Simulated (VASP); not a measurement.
# Al15VN16 (a cell with a defect) in VASP: a series of runs

Runs on Al15VN16 (a cell with a defect). Level: PBE. Tasks: single point.

Everything below comes from runs of VASP 6.6.1. Logs are shortened: lines on timing, memory, paths and dates and some standing lists are left out, and cuts for length are marked.

## 1. The cell of the first run

The cell holds a defect, 32 atoms: a = 6.260 Å, b = 6.260 Å, c = 10.036 Å, α = 90.00°, β = 90.00°, γ = 120.00°.

## 2. Single point, PBE

The input, INCAR:

```
SYSTEM = Al15VN16
ALGO = Normal ; EDIFF = 1E-6
ENCUT = 520 ; GGA = PE
GGA_COMPAT = .False. ; ISIF = 2
ISMEAR = -1 ; LASPH = .True.
LCHARG = .False. ; LREAL = Auto
LWAVE = .False. ; NBANDS = 91
NELECT = 136.0 ; NELM = 120
PREC = Accurate ; SIGMA = 0.01
```

The input, KPOINTS:

```
k-points
0
Gamma
  1 1 1
  0 0 0
```

The input, POSCAR:

```
Al15VN16
1.0
    6.2604124029      0.0000000578      0.0000000000
   -3.1302062515      5.4216761502      0.0000000000
    0.0000000000      0.0000000000     10.0361163407
Al V N
15 1 16
Direct
    0.3348039564      0.1653522612      0.2418814458
    0.3388811733      0.1599898420      0.7519000226
    0.1677878624      0.3323812949      0.9986163790
    0.3328530870      0.6638383390      0.2426100166
    0.1570446251      0.8258083425      0.5026032393
    0.3393809480      0.6735557935      0.7515611250
    0.1663186654      0.8316685738      0.9991858342
    0.8360222349      0.1669770857      0.2426541448
    0.6741160286      0.3426358503      0.5027208959
    0.8255065181      0.1598542295      0.7516380736
    0.6681584014      0.3336712935      0.9991841240
    0.8342129693      0.6656166354      0.2475511946
    0.6700273259      0.8295696983      0.5013374817
    0.8340170961      0.6652700452      0.7530619198
    0.6677877671      0.8323923751      0.9997832433
    0.1691422791      0.3307152506      0.4977843653
    0.3309584000      0.1695875384      0.4416129433
    0.1692511533      0.3306100251      0.1894762683
    0.3324711968      0.1669912389      0.9389701724
    0.1690104606      0.3289040317      0.6789826879
    0.3242053705      0.6557526901      0.4406066734
    0.1689334841      0.8309963292      0.1910914057
    0.3328482105      0.6659583613      0.9387059003
    0.1678634159      0.8293746898      0.6889297284
    0.8438022574      0.1751988877      0.4408396357
    0.6691265045      0.3310717020      0.1910789023
    0.8343200578      0.1675585332      0.9388416142
    0.6695496809      0.3313787007      0.6890491486
    0.8320581610      0.6675465819      0.4385106339
    0.6679623931      0.8317337455      0.1922243729
    0.8328131890      0.6673871253      0.9409906209
    0.6688189728      0.8304210663      0.6878855121
```

Potentials or basis: VASP PAW PBE potentials, release 64 (Al, V_sv, N).

Command:

```bash
$ cat potpaw_PBE.64/Al/POTCAR potpaw_PBE.64/V_sv/POTCAR potpaw_PBE.64/N/POTCAR > POTCAR
$ mpirun -np 1 vasp_gam > vasp.out
```

OUTCAR:

```text
SYSTEM = Al15VN16
   EDIFF = 1E-6
   ENCUT = 520
   GGA = PE
   ISIF = 2
   ISMEAR = -1
   LASPH = .True.
   LREAL = Auto
   NELECT = 136.0
   NELM = 120
   PREC = Accurate

 ion  position               nearest neighbor table
   1  0.335  0.165  0.242-  18 1.87  26 1.88  22 1.88  17 2.01  11 3.03   7 3.03   3 3.04   4 3.13
                             8 3.13  12 3.13  12 3.13   8 3.13  16 3.13   4 3.13   5 3.20   9 3.20
   2  0.339  0.160  0.752-  19 1.88  28 1.90  24 1.90  20 1.98   6 3.05  10 3.05   7 3.05  11 3.06
                             5 3.09   9 3.09   3 3.10  14 3.13  14 3.13  10 3.21   6 3.21
   3  0.168  0.332  0.999-  19 1.89  27 1.90  23 1.91  18 1.92   4 3.04   8 3.04   1 3.04   6 3.09
                            10 3.10   2 3.10  11 3.13   7 3.13  15 3.13  15 3.13   7 3.13  11 3.13
   4  0.333  0.664  0.243-  22 1.87  18 1.88  30 1.89  21 1.99   3 3.04  15 3.04   7 3.04   8 3.11
                             1 3.13  12 3.13  12 3.13   1 3.13  16 3.13   8 3.15  13 3.18   5 3.19
   5  0.157  0.826  0.503-  24 1.87  29 1.88  21 1.93  17 1.96   9 3.02  13 3.06  14 3.06   6 3.09
                             2 3.09  12 3.10  16 3.12  16 3.14   4 3.19   1 3.20  13 3.20   9 3.24
   6  0.339  0.674  0.752-  23 1.88  24 1.88  32 1.90  20 2.01  10 3.04   2 3.05  15 3.06   7 3.07
                            13 3.09   5 3.09   3 3.09  14 3.12  14 3.14   2 3.21  10 3.22
   7  0.166  0.832  0.999-  31 1.90  23 1.90  19 1.92  22 1.93   1 3.03   4 3.04   2 3.05  14 3.06
                             6 3.07  12 3.07  11 3.12  15 3.12   3 3.13   3 3.13  15 3.14  11 3.14
   8  0.836  0.167  0.243-  26 1.87  18 1.88  30 1.89  25 1.99  15 3.04   3 3.04  11 3.04   4 3.11
                             1 3.13  12 3.13   1 3.13  16 3.13  12 3.13   4 3.15  13 3.18   9 3.19
   9  0.674  0.343  0.503-  28 1.87  29 1.88  25 1.93  17 1.96   5 3.02  13 3.06  14 3.06  10 3.09
                             2 3.09  12 3.10  16 3.13  16 3.14   8 3.19  13 3.20   1 3.20   5 3.24
  10  0.826  0.160  0.752-  27 1.88  28 1.88  32 1.90  20 2.00   6 3.04   2 3.05  15 3.06  11 3.07
                            13 3.09   9 3.09   3 3.10  14 3.12  14 3.14   2 3.21   6 3.22
  11  0.668  0.334  0.999-  27 1.90  31 1.90  19 1.92  26 1.93   1 3.03   8 3.04  14 3.06   2 3.06
                            10 3.07  12 3.07   7 3.12  15 3.12   3 3.13   3 3.13  15 3.14   7 3.14
  12  0.834  0.666  0.248-  30 1.89  26 1.90  22 1.90  29 1.92  15 3.07  11 3.07   7 3.07   5 3.10
                             9 3.10  13 3.11   4 3.13   8 3.13   1 3.13   1 3.13   8 3.13   4 3.13
  13  0.670  0.830  0.501-  29 1.87  32 1.87  25 1.97  21 1.97   5 3.06   9 3.06  10 3.09   6 3.09
                            14 3.09  12 3.11  16 3.13  16 3.13   4 3.18   8 3.18   9 3.20   5 3.20
  14  0.834  0.665  0.753-  31 1.89  32 1.91  28 1.92  24 1.92  11 3.06   7 3.06   9 3.06   5 3.06
                            15 3.07  13 3.09   6 3.12  10 3.12   2 3.13   2 3.13  10 3.14   6 3.14
  15  0.668  0.832  1.000-  31 1.88  23 1.92  27 1.92  30 1.93   8 3.04   4 3.04  10 3.06   6 3.06
                            14 3.07  12 3.07   7 3.12  11 3.12   3 3.13   3 3.13  11 3.14   7 3.14
  16  0.169  0.331  0.498-  20 1.82  17 1.84  21 1.85  25 1.85   5 3.12   9 3.13  13 3.13  13 3.13
                             1 3.13   8 3.13   4 3.13   9 3.14   5 3.14
  17  0.331  0.170  0.442-  16 1.84   9 1.96   5 1.96   1 2.01
  18  0.169  0.331  0.189-   1 1.87   4 1.88   8 1.88   3 1.92
  19  0.332  0.167  0.939-   2 1.88   3 1.89   7 1.92  11 1.92
  20  0.169  0.329  0.679-  16 1.82   2 1.98  10 2.00   6 2.01
  21  0.324  0.656  0.441-  16 1.85   5 1.93  13 1.97   4 1.99
  22  0.169  0.831  0.191-   4 1.87   1 1.88  12 1.90   7 1.93
[... 8 lines left out ...]
  31  0.833  0.667  0.941-  15 1.88  14 1.89   7 1.90  11 1.90
  32  0.669  0.830  0.688-  13 1.87   6 1.90  10 1.90  14 1.91

  LATTYP: Found a hexagonal cell.
 ALAT       =     6.2604124029
 C/A-ratio  =     1.6031078617

  Lattice vectors:

 A1 = (   6.2604124029,   0.0000000578,   0.0000000000)
[... 46 lines left out ...]
   TEBEG  =    0.0;   TEEND  =   0.0 temperature during run
   PSTRESS=    0.0 pullay stress
   NELECT =     136.0000    total number of electrons
   NUPDOWN=      -1.0000    fix difference up-down
   EMIN   =  10.00;   EMAX   =-10.00  energy-range for DOS
   EFERMI =   0.00;   METHOD = LEGACY
   ISMEAR =    -1;   SIGMA  =   0.01  broadening in eV -4-tet -1-fermi 0-gaus
   EFERMI_NEDOS =   21; number of points for ismear=-14 and -15
   IALGO  =     38    algorithm
   IMIX   =      4    mixing-type and parameters
     AMIX     =   0.40;   BMIX     =  1.00
     AMIX_MAG =   1.60;   BMIX_MAG =  1.00
  volume/ion in A,a.u.               =      10.65        71.84
  Fermi-wavevector in a.u.,A,eV,Ry     =   1.205463  2.277994 19.771170  1.453140
  Thomas-Fermi vector in A             =   2.341158
   LORBIT       =      0    0 simple, 1 ext, 2 COOP (PROOUT), +10 PAW based schemes
   GGA     = PE    functional components
   LHFCALC =     F    Hartree Fock is set to
   AEXX    =    0.0000 exact exchange contribution
   IVDW    =     0    specifies the selected vdW correction
   LEPSILON=     F    determine dielectric tensor
   LRPA    =     F    only Hartree local field effects (RPA)
 non-spin polarized calculation
  energy-cutoff  :      520.00
  volume of cell :      340.65
 maximum number of plane-waves:      4582
 NGX is ok and might be reduce to    48

 number of electron     135.9999997 magnetization

 Free energy of the ion-electron system (eV)
  ---------------------------------------------------
  ext. energy  EPLUGINS =         0.00000000
  ---------------------------------------------------
  free energy    TOTEN  =      -249.02891123 eV

  energy without entropy =     -249.02891123  energy(sigma->0) =     -249.02891123

 E-fermi :   6.6152     XC(G=0): -10.7797

 val. band max:        6.2138489599   @ k =   0.0000   0.0000   0.0000
 cond. band min:       8.0527448839   @ k =   0.0000   0.0000   0.0000
 fundamental gap:      1.8388959240
 Fermi energy:         6.6152150873

 k-point     1 :       0.0000    0.0000    0.0000
  band No.  band energies     occupation
      1     -58.2775      2.00000
      2     -32.2156      2.00000
      3     -32.1500      2.00000
      4     -32.1464      2.00000
      5      -8.9736      2.00000
      6      -8.0677      2.00000
[... 72 lines left out ...]
     79      11.8086      0.00000
     80      11.8158      0.00000
 [bands above 80 left out]

------------------------ aborting loop because EDIFF is reached ----------------------------------------

  FORCE on cell =-STRESS in cart. coord.  units (eV):
  Direction    XX          YY          ZZ          XY          YZ          ZX
  --------------------------------------------------------------------------------------
  -------------------------------------------------------------------------------------
  Total       -9.9670000    -11.4165388    -34.5529437     -1.2121517      0.1986241     -0.3098990
  in kB      -46.8784059    -53.6961113   -162.5149914     -5.7011879      0.9342011     -1.4575671
  external PRESSURE =     -87.6965029 kB  Pullay stress =       0.0000000 kB

 VOLUME and BASIS-vectors are now :
 -----------------------------------------------------------------------------
  energy-cutoff  :      520.00
  volume of cell :      340.65
      direct lattice vectors                 reciprocal lattice vectors
     6.260412403  0.000000058  0.000000000     0.159733885  0.092222403  0.000000000
    -3.130206252  5.421676150  0.000000000    -0.000000002  0.184444804  0.000000000
     0.000000000  0.000000000 10.036116341     0.000000000  0.000000000  0.099640136

 POSITION                                       TOTAL-FORCE (eV/Angst)
 -----------------------------------------------------------------------------------
      1.57842      0.89649      2.42755         0.188835     -0.116270     -0.483654
      1.62073      0.86741      7.54616         0.157030     -0.083028     -0.329313
      0.01000      1.80206     10.02223        -0.120694      0.061642     -0.435069
      0.00585      3.59912      2.43486         0.178891      0.046215     -0.583466
     -1.60179      4.47727      5.04418        -0.132803      0.123443     -0.219761
      0.01630      3.65180      7.54275         0.034181      0.015197     -0.280618
[... 24 lines left out ...]
      3.12469      3.61836      9.44389         0.165000     -0.117356      0.486286
      1.58769      4.50227      6.90370        -0.196619      0.106930      0.457534
 -----------------------------------------------------------------------------------
    total drift:                                0.005752     -0.002977      0.028540

  FREE ENERGIE OF THE ION-ELECTRON SYSTEM (eV)
  ---------------------------------------------------
  free  energy   TOTEN  =      -249.0289112334 eV

  energy  without entropy=     -249.0289112334  energy(sigma->0) =     -249.02891123
```

Run time: 59 s. Hardware: 1 thread of Intel Xeon 8481C, shared host; peak memory 0.42 GiB.

Results:

- Free energy: -249.0289 eV
- Largest force: 0.883 eV/Å

Forces in eV/Å, atoms in the order of the input:
```
Al   0.189 -0.116 -0.484
Al   0.157 -0.083 -0.329
Al  -0.121  0.062 -0.435
Al   0.179  0.046 -0.583
Al  -0.133  0.123 -0.220
Al   0.034  0.015 -0.281
Al  -0.097  0.068 -0.428
Al   0.054 -0.185 -0.582
Al  -0.180  0.064 -0.215
Al   0.000 -0.038 -0.276
Al  -0.101  0.049 -0.436
Al   0.088 -0.043 -0.481
Al  -0.034  0.016 -0.265
Al   0.137 -0.078 -0.419
Al  -0.113  0.069 -0.396
V   -0.354  0.170 -0.655
N    0.047 -0.069  0.457
N   -0.181  0.108  0.385
N    0.218 -0.104  0.423
N   -0.112  0.130 -0.258
N    0.530  0.009  0.706
N   -0.093  0.153  0.367
N    0.166 -0.106  0.453
N   -0.169  0.119  0.456
N    0.278 -0.450  0.666
N   -0.189  0.000  0.362
N    0.153 -0.117  0.440
N   -0.176  0.094  0.458
N    0.117 -0.057  0.275
N   -0.264  0.164  0.347
N    0.165 -0.117  0.486
N   -0.197  0.107  0.458
```

Levels at points of the mesh, in eV from the Fermi level:
| k point | band 64 | band 65 | band 66 | band 67 | band 68 | band 69 | band 70 | band 71 | band 72 | band 73 |
| --- | --- | --- | --- | --- | --- | --- | --- | --- | --- | --- |
| (0.00, 0.00, 0.00) | -0.86 | -0.82 | -0.66 | -0.43 | -0.40 | 1.44 | 1.47 | 2.71 | 2.81 | 2.85 |

Caveat: the k points lie up to 1.16 Å⁻¹ apart, too coarse for converged energies, forces and pressures; the cell carries a net charge on a neutralising background, which shifts energy and pressure; the cell is charged against a uniform background, so pressure and absolute levels hang on convention.

## 3. Single point, PBE

The input, INCAR:

```
  ALGO = Normal
  EDIFF = 1E-6
  ENCUT = 520
  GGA = PE
  GGA_COMPAT = F
  ISIF = 2
  ISMEAR = -1
  LASPH = T
  LCHARG = T
  LELF = T
  LREAL = Auto
  LVHAR = T
  LWAVE = F
  NBANDS = 91
  NELM = 120
  PREC = Accurate
  SIGMA = 0.01
```

The input, KPOINTS:

```
Automatic mesh
0
Gamma
  2 2 2
  0.5 0.5 0.5
```

The input, POSCAR:

```
Al15VN16
1.0
    6.2604124029      0.0000000578      0.0000000000
   -3.1302062515      5.4216761502      0.0000000000
    0.0000000000      0.0000000000     10.0361163407
Al V N
15 1 16
Direct
    0.3359226148      0.1665850839      0.2479845177
    0.3331110382      0.1688036576      0.7512192992
    0.1672758657      0.3352618081      1.0009649389
    0.3352186962      0.6708187517      0.2488567716
    0.1663555151      0.8329667285      0.5044361503
    0.3326979892      0.6657265625      0.7506021010
    0.1664543472      0.8347491061      0.9999716308
    0.8314685462      0.1669718748      0.2488457966
    0.6696912110      0.3362834704      0.5045008000
    0.8360267913      0.1692605834      0.7506362505
    0.6675051677      0.3359772921      0.9999869162
    0.8340850034      0.6684438680      0.2516136057
    0.6648572996      0.8370246753      0.5028515857
    0.8330928352      0.6689990116      0.7517336358
    0.6671857090      0.8353604042      1.0003371748
    0.1698531922      0.3317175710      0.4866284768
    0.3390366404      0.1641223547      0.4384757999
    0.1687274469      0.3337128084      0.1930809366
    0.3325158248      0.1695030540      0.9418259498
    0.1685589172      0.3329361231      0.6914378735
    0.3354097859      0.6775107622      0.4380499098
    0.1670616687      0.8328915097      0.1897662718
    0.3326883485      0.6695241580      0.9415009187
    0.1674316016      0.8332652141      0.6926412750
    0.8241073366      0.1662488619      0.4381518264
    0.6695538166      0.3353604841      0.1897418939
    0.8331314494      0.1700830758      0.9416429257
    0.6686166126      0.3345246166      0.6926775438
    0.8321463413      0.6704173575      0.4418147277
    0.6689526347      0.8333100410      0.1903400027
    0.8323434276      0.6700338328      0.9410664360
    0.6674307981      0.8344532411      0.6916234153
```

Potentials or basis: VASP PAW PBE potentials, release 64 (Al, V_sv, N).

Command:

```bash
$ cat potpaw_PBE.64/Al/POTCAR potpaw_PBE.64/V_sv/POTCAR potpaw_PBE.64/N/POTCAR > POTCAR
$ mpirun -np 1 vasp_std > vasp.out
```

Wall time 26 min (1 thread of Oxide Virtual Turin-like, shared host); peak memory 0.53 GiB.

Results (log left out):

```yaml
Free_energy: -240.2008 eV
Pressure: 1.3 GPa
Largest_force: 0.641 eV/Å
Band_gap_on_the_k_mesh: 0.13 eV
```

Forces in eV/Å, atoms in the order of the input:
```
Al   0.159 -0.089 -0.032
Al   0.138 -0.083 -0.082
Al  -0.125  0.071 -0.072
Al   0.103 -0.042 -0.094
Al  -0.173  0.141 -0.212
Al   0.102 -0.040 -0.058
Al  -0.126  0.052 -0.053
Al   0.081 -0.058 -0.089
Al  -0.210  0.080 -0.215
Al   0.090 -0.078 -0.044
Al  -0.104  0.072 -0.055
Al   0.113 -0.073 -0.121
Al   0.085 -0.059 -0.070
Al   0.111 -0.066 -0.069
Al  -0.104  0.065 -0.053
V   -0.442  0.273  0.375
N    0.406 -0.270 -0.032
N   -0.158  0.083  0.078
N    0.175 -0.082  0.056
N   -0.163  0.112  0.010
N    0.215  0.023  0.050
N   -0.185  0.101  0.051
N    0.165 -0.119  0.066
N   -0.115  0.095  0.097
N    0.098 -0.174  0.027
N   -0.177  0.113  0.056
N    0.170 -0.110  0.046
N   -0.139  0.066  0.101
N    0.142 -0.081  0.173
N   -0.159  0.093  0.021
N    0.169 -0.098  0.033
N   -0.140  0.081  0.115
```

Stress tensor (GPa, compression positive):
```
 1.85 -0.87 -0.01
-0.87  0.80  0.00
-0.01  0.00  1.30
```

Levels at points of the mesh, in eV from the valence-band top:
```tsv
k point	band 67	band 68	band 69	band 70	band 71	band 72
(0.25, 0.25, 0.25)	-3.99	-3.74	-0.08	0.19	0.62	0.85
```

Caveat: the k points lie up to 0.58 Å⁻¹ apart.

## 4. Single point, PBE

The input, INCAR:

```
PREC = Accurate
ENCUT = 520
EDIFF = 1E-6
ISMEAR = -1
SIGMA = 0.01
LREAL = Auto
LASPH = T
NELM = 120
ALGO = Normal
ISIF = 2
LWAVE = F
LCHARG = F
GGA = PE
NBANDS = 91
NELECT = 136.0
GGA_COMPAT = F
```

KPOINTS is that of step 3.

The input, POSCAR:

```
Al15VN16
1.0
    6.2604124029      0.0000000578      0.0000000000
   -3.1302062515      5.4216761502      0.0000000000
    0.0000000000      0.0000000000     10.0361163407
Al V N
15 1 16
Direct
    0.3348039564      0.1653522612      0.2418814458
    0.3388811733      0.1599898420      0.7519000226
    0.1677878624      0.3323812949      0.9986163790
    0.3328530870      0.6638383390      0.2426100166
    0.1570446251      0.8258083425      0.5026032393
    0.3393809480      0.6735557935      0.7515611250
    0.1663186654      0.8316685738      0.9991858342
    0.8360222349      0.1669770857      0.2426541448
    0.6741160286      0.3426358503      0.5027208959
    0.8255065181      0.1598542295      0.7516380736
    0.6681584014      0.3336712935      0.9991841240
    0.8342129693      0.6656166354      0.2475511946
    0.6700273259      0.8295696983      0.5013374817
    0.8340170961      0.6652700452      0.7530619198
    0.6677877671      0.8323923751      0.9997832433
    0.1691422791      0.3307152506      0.4977843653
    0.3309584000      0.1695875384      0.4416129433
    0.1692511533      0.3306100251      0.1894762683
    0.3324711968      0.1669912389      0.9389701724
    0.1690104606      0.3289040317      0.6789826879
    0.3242053705      0.6557526901      0.4406066734
    0.1689334841      0.8309963292      0.1910914057
    0.3328482105      0.6659583613      0.9387059003
    0.1678634159      0.8293746898      0.6889297284
    0.8438022574      0.1751988877      0.4408396357
    0.6691265045      0.3310717020      0.1910789023
    0.8343200578      0.1675585332      0.9388416142
    0.6695496809      0.3313787007      0.6890491486
    0.8320581610      0.6675465819      0.4385106339
    0.6679623931      0.8317337455      0.1922243729
    0.8328131890      0.6673871253      0.9409906209
    0.6688189728      0.8304210663      0.6878855121
```

Command:

```bash
$ cat potpaw_PBE.64/Al/POTCAR potpaw_PBE.64/V_sv/POTCAR potpaw_PBE.64/N/POTCAR > POTCAR
$ mpirun -np 1 vasp_std > vasp.out
```

Wall time 28 min (1 thread of Oxide Virtual Turin-like, shared host); peak memory 0.53 GiB.

Results (log left out):

| Quantity | Value |
| --- | --- |
| Free energy | -257.1254 eV |
| Largest force | 0.492 eV/Å |

Forces on the atoms (eV/Å):
```
Al   0.126 -0.078 -0.069
Al   0.124 -0.065 -0.104
Al  -0.126  0.067 -0.093
Al   0.171 -0.038 -0.164
Al  -0.112  0.131 -0.047
Al   0.048 -0.044 -0.058
Al  -0.110  0.055 -0.090
Al   0.123 -0.136 -0.162
Al  -0.172  0.040 -0.043
Al   0.053 -0.022 -0.050
Al  -0.101  0.066 -0.098
Al   0.093 -0.046 -0.110
Al  -0.037  0.017 -0.071
Al   0.129 -0.072 -0.086
Al  -0.106  0.065 -0.053
V   -0.298  0.142 -0.235
N    0.089 -0.088  0.039
N   -0.182  0.108  0.101
N    0.184 -0.081  0.079
N   -0.122  0.130  0.008
N    0.434  0.055  0.225
N   -0.168  0.108  0.094
N    0.160 -0.119  0.119
N   -0.158  0.121  0.092
N    0.187 -0.385  0.189
N   -0.188  0.085  0.089
N    0.164 -0.107  0.101
N   -0.171  0.076  0.091
N    0.143 -0.073  0.055
N   -0.176  0.114  0.031
N    0.168 -0.117  0.093
N   -0.168  0.090  0.126
```

Levels at points of the mesh, in eV from the Fermi level:
```tsv
k point	band 64	band 65	band 66	band 67	band 68	band 69	band 70	band 71	band 72	band 73
(0.25, 0.25, 0.25)	-1.00	-0.92	-0.89	-0.73	-0.66	1.45	1.67	2.40	2.77	3.14
```

Caveat: the k points lie up to 0.58 Å⁻¹ apart; the cell carries a net charge on a neutralising background, which shifts energy and pressure; the cell is charged against a uniform background, so pressure and absolute levels hang on convention.
